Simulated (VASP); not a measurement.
# GaSb (Imm2) in VASP: single point with PBE

Aim: the single point of GaSb with PBE.

Everything below comes from runs of VASP 6.6.1. Logs are shortened: lines on timing, memory, paths and dates and some standing lists are left out, and cuts for length are marked.

### Step 1. The cell of the first run

The structure is orthorhombic, space group Imm2 (No. 44). The conventional cell has a = 3.112 Å, b = 5.350 Å, c = 5.787 Å, α = 90.00°, β = 90.00°, γ = 90.00°. Sb (site symmetry mm2) has 6 Ga at 2.79 to 3.10 Å and 2 Sb at 3.11 Å within 3.7 Å. Within 3.7 Å of Ga (site symmetry mm2) lie 6 Sb at 2.79 to 3.10 Å and 2 Ga at 3.11 Å.

### Step 2. Single point, PBE

INCAR

```
ALGO     = Normal         # electronic algorithm
EDIFF    = 1E-6           # SCF threshold, eV
ENCUT    = 500            # plane-wave cutoff, eV
GGA      = PE             # functional
GGA_COMPAT= F            
ISIF     = 2              # what is computed and relaxed
ISMEAR   = -1             # smearing method
ISYM     = 0            
LASPH    = T              # aspherical terms in the spheres
LCHARG   = F              # write CHGCAR
LREAL    = F              # projectors in reciprocal space
LWAVE    = F              # write WAVECAR
NBANDS   = 16             # bands
NELM     = 120            # most SCF steps
PREC     = Accurate       # precision mode
SIGMA    = 0.02           # smearing width, eV
```

KPOINTS

```
k-points
0
Gamma
  10 15 15
```

POSCAR

```
GaSb
1.0
   -1.5559010000      2.6750030000      2.8933130000
    1.5559010000     -2.6750030000      2.8933130000
    1.5559010000      2.6750030000     -2.8933130000
Sb Ga
1 1
Direct
    0.5172812274      0.5172812274      0.0000000000
    0.0000000000      0.0000000000      0.0000000000
```

Potentials or basis: VASP PAW PBE potentials, release 64 (Sb, Ga_d).

On the command line:

```console
$ cat potpaw_PBE.64/Sb/POTCAR potpaw_PBE.64/Ga_d/POTCAR > POTCAR
$ mpirun -np 1 vasp_std > vasp.out
```

OUTCAR:

```text
EDIFF = 1E-6
   ENCUT = 500
   GGA = PE
   ISIF = 2
   ISMEAR = -1
   ISYM = 0
   LASPH = T
   LREAL = F
   NELM = 120
   PREC = Accurate

 ion  position               nearest neighbor table
   1  0.517  0.517  0.000-   2 2.79   2 2.99   2 3.10   2 3.10   2 3.10   2 3.10
   2  0.000  0.000  0.000-   1 2.79   1 2.99   1 3.10   1 3.10   1 3.10   1 3.10

IMPORTANT INFORMATION: All symmetrisations will be switched off!
NOSYMM: (Re-)initialisation of all symmetry stuff for point group C_1.

----------------------------------------------------------------------------------------

                                     Primitive cell

  volume of cell :      48.1683

  direct lattice vectors                    reciprocal lattice vectors
    -1.555901000  2.675003000  2.893313000     0.000000000  0.186915678  0.172812274
     1.555901000 -2.675003000  2.893313000     0.321357207  0.000000000  0.172812274
     1.555901000  2.675003000 -2.893313000     0.321357207  0.186915678  0.000000000

  length of vectors
     4.236476022  4.236476022  4.236476022     0.254561491  0.364876057  0.371763265

  position of ions in fractional coordinates (direct lattice)
     0.517281227  0.517281227  0.000000000
     0.000000000  0.000000000  0.000000000

  ion indices of the primitive-cell ions
   primitive index   ion index
                 1           1
                 2           2

----------------------------------------------------------------------------------------

 KPOINTS: k-points

Automatic generation of k-mesh.
 Grid dimensions read from file:
 generate k-points for:   10   15   15

 Generating k-lattice:

  Cartesian coordinates                     Fractional coordinates (reciprocal lattice)
     0.000000000  0.018691568  0.017281227     0.100000000  0.000000000 -0.000000000
     0.021423814  0.000000000  0.011520818     0.000000000  0.066666667  0.000000000
     0.021423814  0.012461045  0.000000000     0.000000000  0.000000000  0.066666667

  Length of vectors
     0.025456149  0.024325070  0.024784218

  Shift w.r.t. Gamma in fractional coordinates (k-lattice)
     0.000000000  0.000000000  0.000000000

 -----------------------------------------------------------------------------
|                                                                             |
|           W    W    AA    RRRRR   N    N  II  N    N   GGGG   !!!           |
|           W    W   A  A   R    R  NN   N  II  NN   N  G    G  !!!           |
|           W    W  A    A  R    R  N N  N  II  N N  N  G       !!!           |
|           W WW W  AAAAAA  RRRRR   N  N N  II  N  N N  G  GGG   !            |
|           WW  WW  A    A  R   R   N   NN  II  N   NN  G    G                |
|           W    W  A    A  R    R  N    N  II  N    N   GGGG   !!!           |
|                                                                             |
|     Your reciprocal lattice and k-lattice belong to different lattice       |
|     classes:                                                                |
|                                                                             |
|        The reciprocal lattice is face-centered orthorhombic,                |
|        whereas your k-lattice is triclinic.                                 |
|                                                                             |
|     Results are often still useful ...                                      |
|                                                                             |
 -----------------------------------------------------------------------------

 WARNING: IBZKPT: internal override: KBLOWUP is changed to .FALSE.
      ... skipping the blow-up phase ...

 Subroutine IBZKPT returns following result:
 ===========================================

 Found   1126 irreducible k-points:

 Following reciprocal coordinates:
            Coordinates               Weight
  0.000000  0.000000  0.000000      1.000000
  0.100000  0.000000 -0.000000      2.000000
  0.200000  0.000000 -0.000000      2.000000
  0.300000  0.000000 -0.000000      2.000000
  0.400000  0.000000 -0.000000      2.000000
  0.500000  0.000000 -0.000000      1.000000
[... 16 lines left out ...]
 -0.400000  0.133333  0.000000      2.000000
 -0.300000  0.133333  0.000000      2.000000
 [... further k-points ...]
   k-points           NKPTS =   1126   k-points in BZ     NKDIM =   1126   number of bands    NBANDS=     16
   number of dos      NEDOS =    301   number of ions     NIONS =      2
   total plane-waves  NPLWV =  32768
   dimension x,y,z NGX =    32 NGY =   32 NGZ =   32
   dimension x,y,z NGXF=    64 NGYF=   64 NGZF=   64
   ions per type =               1   1
   NGX,Y,Z   is equivalent  to a cutoff of  12.56, 12.56, 12.56 a.u.
   NGXF,Y,Z  is equivalent  to a cutoff of  25.11, 25.11, 25.11 a.u.
 SYSTEM =  unknown system
   PREC   = accura    normal or accurate (medium, high low for compatibility)
   ISTART =      0    job   : 0-new  1-cont  2-samecut
   ICHARG =      2    charge: 1-file 2-atom 10-const
   ISPIN  =      1    spin polarized calculation?
   LNONCOLLINEAR =      F non collinear calculations
   LSORBIT =      F    spin-orbit coupling
   LASPH  =      T    aspherical Exc in radial PAW
   ENCUT  =  500.0 eV  36.75 Ry    6.06 a.u.   7.72  7.72  7.72*2*pi/ulx,y,z
   NELM   =    120;   NELMIN=  2; NELMDL= -5     # of ELM steps
   EDIFF  = 0.1E-05   stopping-criterion for ELM
   LREAL  =      F    real-space projection
   EDIFFG = 0.1E-04   stopping-criterion for IOM
   NSW    =      0    number of steps for IOM
   IBRION =     -1    ionic relax: 0-MD 1-quasi-New 2-CG
   NFREE  =      0    steps in history (QN), initial steepest desc. (CG)
   ISIF   =      2    stress and relaxation
   ISYM   =      0    0-nonsym 1-usesym 2-fastsym
   POTIM  = 0.5000    time-step for ionic-motion
   TEBEG  =    0.0;   TEEND  =   0.0 temperature during run
   PSTRESS=    0.0 pullay stress
   NELECT =      18.0000    total number of electrons
   NUPDOWN=      -1.0000    fix difference up-down
   EMIN   =  10.00;   EMAX   =-10.00  energy-range for DOS
   EFERMI =   0.00;   METHOD = LEGACY
   ISMEAR =    -1;   SIGMA  =   0.02  broadening in eV -4-tet -1-fermi 0-gaus
   EFERMI_NEDOS =   21; number of points for ismear=-14 and -15
   IALGO  =     38    algorithm
   IMIX   =      4    mixing-type and parameters
     AMIX     =   0.40;   BMIX     =  1.00
     AMIX_MAG =   1.60;   BMIX_MAG =  1.00
  volume/ion in A,a.u.               =      24.08       162.53
  Fermi-wavevector in a.u.,A,eV,Ry     =   1.179176  2.228319 18.918287  1.390455
  Thomas-Fermi vector in A             =   2.315491
   LORBIT       =      0    0 simple, 1 ext, 2 COOP (PROOUT), +10 PAW based schemes
   GGA     = PE    functional components
   LHFCALC =     F    Hartree Fock is set to
   AEXX    =    0.0000 exact exchange contribution
   IVDW    =     0    specifies the selected vdW correction
   LEPSILON=     F    determine dielectric tensor
   LRPA    =     F    only Hartree local field effects (RPA)
 non-spin polarized calculation
  energy-cutoff  :      500.00
  volume of cell :       48.17
 maximum number of plane-waves:      1242
   NGX = 15   NGY = 15   NGZ = 15

 number of electron      17.9999990 magnetization

 Free energy of the ion-electron system (eV)
  ---------------------------------------------------
  ext. energy  EPLUGINS =         0.00000000
  ---------------------------------------------------
  free energy    TOTEN  =        -6.95934830 eV

  energy without entropy =       -6.95812423  energy(sigma->0) =       -6.95873626

 E-fermi :   6.5846     XC(G=0): -10.2486

 val. band max:        6.5824172933   @ k =  -0.3000   0.0667   0.4667
 cond. band min:       6.5861563695   @ k =   0.5000   0.4000   0.2000
 fundamental gap:      0.0037390761
 Fermi energy:         6.5845864075

 k-point     1 :       0.0000    0.0000    0.0000
  band No.  band energies     occupation
      1      -8.3727      2.00000
      2      -8.2809      2.00000
      3      -8.2776      2.00000
      4      -8.2605      2.00000
      5      -8.2289      2.00000
      6      -5.3958      2.00000
[... 8 lines left out ...]
     15      15.6661      0.00000
     16      16.8839      0.00000

 k-point     2 :       0.1000    0.0000   -0.0000
  band No.  band energies     occupation
      1      -8.3722      2.00000
      2      -8.2828      2.00000
      3      -8.2764      2.00000
      4      -8.2605      2.00000
      5      -8.2287      2.00000
      6      -5.3113      2.00000
[... 8 lines left out ...]
     15      16.2662      0.00000
     16      16.8444      0.00000

 k-point     3 :       0.2000    0.0000   -0.0000
  band No.  band energies     occupation
      1      -8.3709      2.00000
      2      -8.2877      2.00000
      3      -8.2734      2.00000
      4      -8.2604      2.00000
      5      -8.2282      2.00000
      6      -5.0633      2.00000
[... 8 lines left out ...]
     15      16.0272      0.00000
     16      17.2090      0.00000

 k-point     4 :       0.3000    0.0000   -0.0000
  band No.  band energies     occupation
      1      -8.3696      2.00000
      2      -8.2937      2.00000
      3      -8.2698      2.00000
      4      -8.2603      2.00000
      5      -8.2274      2.00000
      6      -4.6771      2.00000
[... 8 lines left out ...]
     15      15.7141      0.00000
     16      16.7077      0.00000
[... 324 lines left out ...]
 k-point    22 :       0.5000    0.1333   -0.0000
  band No.  band energies     occupation
      1      -8.3429      2.00000
      2      -8.2997      2.00000
      3      -8.2739      2.00000
      4      -8.2639      2.00000
      5      -8.2376      2.00000
      6      -3.7883      2.00000
[... 8 lines left out ...]
     15      17.7784      0.00000
     16      18.5255      0.00000

 k-point    23 :      -0.4000    0.1333    0.0000
  band No.  band energies     occupation
      1      -8.3439      2.00000
      2      -8.2960      2.00000
      3      -8.2737      2.00000
      4      -8.2661      2.00000
      5      -8.2377      2.00000
      6      -4.1893      2.00000
[... 8 lines left out ...]
     15      17.0731      0.00000
     16      17.7198      0.00000

 k-point    24 :      -0.3000    0.1333    0.0000
  band No.  band energies     occupation
      1      -8.3454      2.00000
      2      -8.2906      2.00000
      3      -8.2736      2.00000
      4      -8.2690      2.00000
      5      -8.2381      2.00000
      6      -4.6113      2.00000
[... 8 lines left out ...]
     15      15.9390      0.00000
     16      17.0381      0.00000

 [... further k-points ...]
[... 5 lines left out ...]
  --------------------------------------------------------------------------------------
  -------------------------------------------------------------------------------------
  Total        0.3906111     -0.2825727      0.0170995      0.0046810      0.0134527     -0.0027434
  in kB       12.9925241     -9.3989463      0.5687657      0.1556995      0.4474656     -0.0912495
  external PRESSURE =       1.3874478 kB  Pullay stress =       0.0000000 kB

 VOLUME and BASIS-vectors are now :
 -----------------------------------------------------------------------------
  energy-cutoff  :      500.00
  volume of cell :       48.17
      direct lattice vectors                 reciprocal lattice vectors
    -1.555901000  2.675003000  2.893313000     0.000000000  0.186915678  0.172812274
     1.555901000 -2.675003000  2.893313000     0.321357207  0.000000000  0.172812274
     1.555901000  2.675003000 -2.893313000     0.321357207  0.186915678  0.000000000

 POSITION                                       TOTAL-FORCE (eV/Angst)
 -----------------------------------------------------------------------------------
      0.00000      0.00000      2.99331         0.000220      0.001326     -0.317859
      0.00000      0.00000      0.00000        -0.000220     -0.001326      0.317859
 -----------------------------------------------------------------------------------
    total drift:                               -0.000001     -0.000003     -0.000339

  FREE ENERGIE OF THE ION-ELECTRON SYSTEM (eV)
  ---------------------------------------------------
  free  energy   TOTEN  =        -6.9593483008 eV

  energy  without entropy=       -6.9581242255  energy(sigma->0) =       -6.95873626
```

Wall time 3.8 min (1 thread of Intel Xeon 6975P-C (Granite Rapids), shared host); peak memory 0.88 GiB.

Results:

```yaml
Free_energy: -6.9593 eV
Pressure: 0.1 GPa
Largest_force: 0.318 eV/Å
Band_gap_on_the_k_mesh: zero (bands 9 and 10 overlap by 4.58 eV)
```

Forces on the atoms (eV/Å):
```
Sb   0.000  0.001 -0.318
Ga   0.000 -0.001  0.318
```

Caveat: spin-orbit coupling is left out, which moves the levels of the heavy elements.
